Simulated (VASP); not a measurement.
Ta2PbO3, 6 atoms in the cell. Symmetry: P6/mmm, No. 191, hexagonal system. The conventional cell has a = 6.651 Å, b = 6.651 Å, c = 2.957 Å, α = 90.00°, β = 90.00°, γ = 120.00°. Within 2.5 Å of Ta (site symmetry -6m2) lie 3 O at 1.92 Å. Pb (site symmetry 6/mmm) has 2 Pb at 2.96 Å and 6 O at 3.33 Å and 6 Ta at 3.84 Å within 3.9 Å. Within 2.5 Å of O (site symmetry mmm) lie 2 Ta at 1.92 Å. The cell was generated, and may not be a known phase.

* Program: VASP 6.6.1
* Task: single point
* Functional: PBE
* Potentials or basis: VASP PAW PBE potentials, release 64 (Ta_sv_GW, Pb_d, O)
* Cutoff: 700 eV
* k mesh: 6 × 6 × 10
* Occupations: gaussian, width 0.1 eV
* Spin: no spin polarisation
* Dipole correction: no
* Further INCAR settings: ALGO = Normal; EDIFF = 1e-06; NBANDS = 38

Potentials or basis: VASP PAW PBE potentials, release 64 (Ta_sv_GW, Pb_d, O).

Run with:

```console
$ cat potpaw_PBE.64/Ta_sv_GW/POTCAR potpaw_PBE.64/Pb_d/POTCAR potpaw_PBE.64/O/POTCAR > POTCAR
$ mpirun -np 1 vasp_std > vasp.out
```

Hardware: 1 thread of Intel(R) Xeon(R) 6975P-C (Granite Rapids), with other jobs on the host.

Estimate the wall time of this run.

Run time: 5.2 min on 1 thread of Intel(R) Xeon(R) 6975P-C (Granite Rapids), with other jobs on the host, peak memory 0.48 GiB. Counts: scf iterations 20, k points 42.
